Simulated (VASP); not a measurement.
# LuPd2O2 (I4/mmm) in VASP: single point with PBE

Aim: the single point of LuPd2O2 with PBE.

All numbers are computed with VASP 6.6.1; they aren't measurements. Logs are shortened: lines on timing, memory, paths and dates and some standing lists are left out, and cuts for length are marked.

## 1. The cell of the first run

The structure is tetragonal, space group I4/mmm (No. 139). Conventional cell: a = 4.273 Å, b = 4.273 Å, c = 8.443 Å, α = 90.00°, β = 90.00°, γ = 90.00°. Within 2.9 Å of Lu (site symmetry 4/mmm) lie 4 O at 2.14 Å and 2 Pd at 2.85 Å. Pd (site symmetry 4mm) has 4 O at 2.54 Å and 5 Pd at 2.73 to 3.37 Å and 5 Lu at 2.85 to 3.32 Å within 3.4 Å. Within 2.8 Å of O (site symmetry mmm) lie 2 Lu at 2.14 Å and 4 Pd at 2.54 Å.

The cell was generated, and may not be a known phase.

## 2. Single point, PBE

INCAR

```
PREC = Accurate ; ENCUT = 700
EDIFF = 1E-6 ; ISMEAR = 0
SIGMA = 0.1 ; LREAL = F
LASPH = T ; NELM = 120
ALGO = Normal ; ISIF = 2
LWAVE = F ; LCHARG = F
GGA = PE ; NBANDS = 44
GGA_COMPAT = F
```

KPOINTS

```
regular mesh
0
Gamma
  12 12 12
```

POSCAR

```
LuPd2O2
1.0
   -2.1365904059      2.1365904059      4.2213305558
    2.1365904059     -2.1365904059      4.2213305558
    2.1365904059      2.1365904059     -4.2213305558
Lu Pd O
1 2 2
Direct
    0.5000000000      0.5000000000      0.0000000000
    0.8381207056      0.8381207056      0.0000000000
    0.1618792944      0.1618792944      0.0000000000
    0.5000000000      0.0000000000      0.5000000000
    0.0000000000      0.5000000000      0.5000000000
```

Potentials or basis: VASP PAW PBE potentials, release 64 (Lu, Pd_sv_GW, O).

Launch:

```bash
cat potpaw_PBE.64/Lu/POTCAR potpaw_PBE.64/Pd_sv_GW/POTCAR potpaw_PBE.64/O/POTCAR > POTCAR
mpirun -np 1 vasp_std > vasp.out
```

OUTCAR:

```text
PREC = Accurate
   ENCUT = 700
   EDIFF = 1E-6
   ISMEAR = 0
   LREAL = F
   LASPH = T
   NELM = 120
   ISIF = 2
   GGA = PE

 ion  position               nearest neighbor table
   1  0.500  0.500  0.000-   4 2.14   5 2.14   4 2.14   5 2.14   2 2.85   3 2.85
   2  0.838  0.838  0.000-   1 2.85
   3  0.162  0.162  0.000-   1 2.85
   4  0.500  0.000  0.500-   1 2.14   1 2.14
   5  0.000  0.500  0.500-   1 2.14   1 2.14

  LATTYP: Found a body centered tetragonal cell.
 ALAT       =     4.2731808118
 C/A-ratio  =     1.9757322434

  Lattice vectors:

 A1 = (  -2.1365904059,   2.1365904059,   4.2213305558)
 A2 = (   2.1365904059,  -2.1365904059,   4.2213305558)
 A3 = (   2.1365904059,   2.1365904059,  -4.2213305558)

Analysis of symmetry for initial positions (statically):
=====================================================================
 Subroutine PRICEL returns:
 Original cell was already a primitive cell.

 Routine SETGRP: Setting up the symmetry group for a
 body centered tetragonal supercell.

 Subroutine GETGRP returns: Found 16 space group operations
 (whereof 16 operations were pure point group operations)
 out of a pool of 16 trial point group operations.

The static configuration has the point symmetry D_4h.

Analysis of symmetry for dynamics (positions and initial velocities):
=====================================================================
 Subroutine PRICEL returns:
 Original cell was already a primitive cell.

 Routine SETGRP: Setting up the symmetry group for a
 body centered tetragonal supercell.

 Subroutine GETGRP returns: Found 16 space group operations
 (whereof 16 operations were pure point group operations)
 out of a pool of 16 trial point group operations.

The dynamic configuration has the point symmetry D_4h.

 Subroutine INISYM returns: Found 16 space group operations
 (whereof 16 operations are pure point group operations),
 and found     1 'primitive' translations

----------------------------------------------------------------------------------------

                                     Primitive cell

  volume of cell :      77.0818

  direct lattice vectors                    reciprocal lattice vectors
    -2.136590406  2.136590406  4.221330556     0.000000000  0.234017713  0.118446067
     2.136590406 -2.136590406  4.221330556     0.234017713  0.000000000  0.118446067
     2.136590406  2.136590406 -4.221330556     0.234017713  0.234017713  0.000000000

  length of vectors
     5.191307040  5.191307040  5.191307040     0.262285647  0.262285647  0.330951023

  position of ions in fractional coordinates (direct lattice)
     0.500000000  0.500000000  0.000000000
     0.838120706  0.838120706  0.000000000
     0.161879294  0.161879294  0.000000000
     0.500000000  0.000000000  0.500000000
     0.000000000  0.500000000  0.500000000

  ion indices of the primitive-cell ions
   primitive index   ion index
                 1           1
                 2           2
                 3           3
                 4           4
                 5           5

----------------------------------------------------------------------------------------

 KPOINTS: regular mesh

Automatic generation of k-mesh.
 Grid dimensions read from file:
 generate k-points for:   12   12   12

 Generating k-lattice:

  Cartesian coordinates                     Fractional coordinates (reciprocal lattice)
     0.000000000  0.019501476  0.009870506     0.083333333  0.000000000  0.000000000
     0.019501476  0.000000000  0.009870506     0.000000000  0.083333333  0.000000000
     0.019501476  0.019501476  0.000000000     0.000000000  0.000000000  0.083333333

  Length of vectors
     0.021857137  0.021857137  0.027579252

  Shift w.r.t. Gamma in fractional coordinates (k-lattice)
     0.000000000  0.000000000  0.000000000

 Subroutine IBZKPT returns following result:
 ===========================================

 Found    163 irreducible k-points:

 Following reciprocal coordinates:
            Coordinates               Weight
  0.000000  0.000000  0.000000      1.000000
  0.083333 -0.000000  0.000000      8.000000
  0.166667  0.000000  0.000000      8.000000
  0.250000  0.000000 -0.000000      8.000000
  0.333333  0.000000 -0.000000      8.000000
  0.416667  0.000000 -0.000000      8.000000
[... 16 lines left out ...]
  0.500000  0.166667  0.000000     16.000000
 -0.416667  0.166667  0.000000     16.000000
 [... further k-points ...]
   k-points           NKPTS =    163   k-points in BZ     NKDIM =    163   number of bands    NBANDS=     44
   number of dos      NEDOS =    301   number of ions     NIONS =      5
   total plane-waves  NPLWV = 110592
   dimension x,y,z NGX =    48 NGY =   48 NGZ =   48
   dimension x,y,z NGXF=    96 NGYF=   96 NGZF=   96
   ions per type =               1   2   2
   NGX,Y,Z   is equivalent  to a cutoff of  15.37, 15.37, 15.37 a.u.
   NGXF,Y,Z  is equivalent  to a cutoff of  30.74, 30.74, 30.74 a.u.
 SYSTEM =  unknown system
   PREC   = accura    normal or accurate (medium, high low for compatibility)
   ISTART =      0    job   : 0-new  1-cont  2-samecut
   ICHARG =      2    charge: 1-file 2-atom 10-const
   ISPIN  =      1    spin polarized calculation?
   LNONCOLLINEAR =      F non collinear calculations
   LSORBIT =      F    spin-orbit coupling
   LASPH  =      T    aspherical Exc in radial PAW
   ENCUT  =  700.0 eV  51.45 Ry    7.17 a.u.  11.20 11.20 11.20*2*pi/ulx,y,z
   NELM   =    120;   NELMIN=  2; NELMDL= -5     # of ELM steps
   EDIFF  = 0.1E-05   stopping-criterion for ELM
   LREAL  =      F    real-space projection
   EDIFFG = 0.1E-04   stopping-criterion for IOM
   NSW    =      0    number of steps for IOM
   IBRION =     -1    ionic relax: 0-MD 1-quasi-New 2-CG
   NFREE  =      0    steps in history (QN), initial steepest desc. (CG)
   ISIF   =      2    stress and relaxation
   ISYM   =      2    0-nonsym 1-usesym 2-fastsym
   POTIM  = 0.5000    time-step for ionic-motion
   TEBEG  =    0.0;   TEEND  =   0.0 temperature during run
   PSTRESS=    0.0 pullay stress
   NELECT =      73.0000    total number of electrons
   NUPDOWN=      -1.0000    fix difference up-down
   EMIN   =  10.00;   EMAX   =-10.00  energy-range for DOS
   EFERMI =   0.00;   METHOD = LEGACY
   ISMEAR =     0;   SIGMA  =   0.10  broadening in eV -4-tet -1-fermi 0-gaus
   EFERMI_NEDOS =   21; number of points for ismear=-14 and -15
   IALGO  =     38    algorithm
   IMIX   =      4    mixing-type and parameters
     AMIX     =   0.40;   BMIX     =  1.00
     AMIX_MAG =   1.60;   BMIX_MAG =  1.00
  volume/ion in A,a.u.               =      15.42       104.03
  Fermi-wavevector in a.u.,A,eV,Ry     =   1.607676  3.038067 35.165912  2.584622
  Thomas-Fermi vector in A             =   2.703667
   LORBIT       =      0    0 simple, 1 ext, 2 COOP (PROOUT), +10 PAW based schemes
   GGA     = PE    functional components
   LHFCALC =     F    Hartree Fock is set to
   AEXX    =    0.0000 exact exchange contribution
   IVDW    =     0    specifies the selected vdW correction
   LEPSILON=     F    determine dielectric tensor
   LRPA    =     F    only Hartree local field effects (RPA)
 non-spin polarized calculation
 Gauss-broadening in eV      SIGMA  =   0.10
  energy-cutoff  :      700.00
  volume of cell :       77.08
 maximum number of plane-waves:      3272
 NGX is ok and might be reduce to    48

 number of electron      73.0000004 magnetization

 Free energy of the ion-electron system (eV)
  ---------------------------------------------------
  ext. energy  EPLUGINS =         0.00000000
  ---------------------------------------------------
  free energy    TOTEN  =       -26.79871056 eV

  energy without entropy =      -26.77071173  energy(sigma->0) =      -26.78471115

 E-fermi :   3.7136     XC(G=0): -11.6030

 val. band max:        3.7124916176   @ k =   0.1667   0.0000   0.0000
 cond. band min:       3.7138845176   @ k =  -0.1667   0.1667   0.1667
 fundamental gap:      0.0013929001
 Fermi energy:         3.7136125516

 k-point     1 :       0.0000    0.0000    0.0000
  band No.  band energies     occupation
      1     -79.5616      2.00000
      2     -79.5499      2.00000
      3     -50.4607      2.00000
      4     -45.4008      2.00000
      5     -45.3039      2.00000
      6     -45.3039      2.00000
[... 36 lines left out ...]
     43      11.7720      0.00000
     44      12.9944      0.00000

 k-point     2 :       0.0833   -0.0000    0.0000
  band No.  band energies     occupation
      1     -79.5616      2.00000
      2     -79.5499      2.00000
      3     -50.4606      2.00000
      4     -45.4007      2.00000
      5     -45.3047      2.00000
      6     -45.3045      2.00000
[... 36 lines left out ...]
     43      11.6567      0.00000
     44      13.0989      0.00000

 k-point     3 :       0.1667    0.0000    0.0000
  band No.  band energies     occupation
      1     -79.5615      2.00000
      2     -79.5501      2.00000
      3     -50.4605      2.00000
      4     -45.4003      2.00000
      5     -45.3061      2.00000
      6     -45.3056      2.00000
[... 36 lines left out ...]
     43      11.4009      0.00000
     44      13.1769      0.00000

 k-point     4 :       0.2500    0.0000   -0.0000
  band No.  band energies     occupation
      1     -79.5612      2.00000
      2     -79.5503      2.00000
      3     -50.4603      2.00000
      4     -45.3999      2.00000
      5     -45.3076      2.00000
      6     -45.3067      2.00000
[... 882 lines left out ...]
     43      10.4582      0.00000
     44      11.1377      0.00000

 k-point    23 :       0.5000    0.1667    0.0000
  band No.  band energies     occupation
      1     -79.5608      2.00000
      2     -79.5507      2.00000
      3     -50.4596      2.00000
      4     -45.3987      2.00000
      5     -45.3120      2.00000
      6     -45.3085      2.00000
[... 36 lines left out ...]
     43      10.6346      0.00000
     44      11.2908      0.00000

 k-point    24 :      -0.4167    0.1667    0.0000
  band No.  band energies     occupation
      1     -79.5609      2.00000
      2     -79.5506      2.00000
      3     -50.4596      2.00000
      4     -45.3990      2.00000
      5     -45.3109      2.00000
      6     -45.3076      2.00000
[... 36 lines left out ...]
     43      10.8288      0.00000
     44      11.7949      0.00000

 [... further k-points ...]

------------------------ aborting loop because EDIFF is reached ----------------------------------------

  FORCE on cell =-STRESS in cart. coord.  units (eV):
  Direction    XX          YY          ZZ          XY          YZ          ZX
  --------------------------------------------------------------------------------------
  -------------------------------------------------------------------------------------
  Total        0.2969367      0.2969367     -0.0548217      0.0000000     -0.0000000      0.0000000
  in kB        6.1719522      6.1719522     -1.1394927      0.0000000     -0.0000000      0.0000000
  external PRESSURE =       3.7348039 kB  Pullay stress =       0.0000000 kB

 VOLUME and BASIS-vectors are now :
 -----------------------------------------------------------------------------
  energy-cutoff  :      700.00
  volume of cell :       77.08
      direct lattice vectors                 reciprocal lattice vectors
    -2.136590406  2.136590406  4.221330556     0.000000000  0.234017713  0.118446067
     2.136590406 -2.136590406  4.221330556     0.234017713  0.000000000  0.118446067
     2.136590406  2.136590406 -4.221330556     0.234017713  0.234017713  0.000000000

 POSITION                                       TOTAL-FORCE (eV/Angst)
 -----------------------------------------------------------------------------------
      0.00000      0.00000      4.22133         0.000000      0.000000     -0.000000
      0.00000      0.00000      7.07597         0.000000      0.000000      0.009699
      0.00000      0.00000      1.36669        -0.000000     -0.000000     -0.009699
      0.00000      2.13659      0.00000         0.000000      0.000000     -0.000000
      2.13659      0.00000      0.00000         0.000000      0.000000     -0.000000
 -----------------------------------------------------------------------------------
    total drift:                               -0.000000     -0.000000      0.000000

  FREE ENERGIE OF THE ION-ELECTRON SYSTEM (eV)
  ---------------------------------------------------
  free  energy   TOTEN  =       -26.7987105633 eV

  energy  without entropy=      -26.7707117302  energy(sigma->0) =      -26.78471115
```

Wall time 30 min (1 thread of Intel Xeon Platinum 8488C (Sapphire Rapids), shared host); peak memory 1 GiB.

Results:

```yaml
Free_energy: -26.7987 eV
Pressure: 0.4 GPa
Largest_force: 0.010 eV/Å
Band_gap_on_the_k_mesh: zero (an odd number of electrons rules out a gap without spin polarisation)
```

Forces on the atoms (eV/Å):
```
Lu   0.000  0.000  0.000
Pd   0.000  0.000  0.010
Pd   0.000  0.000 -0.010
O    0.000  0.000  0.000
O    0.000  0.000  0.000
```

Caveat: spin-orbit coupling is left out, which moves the levels of the heavy elements.
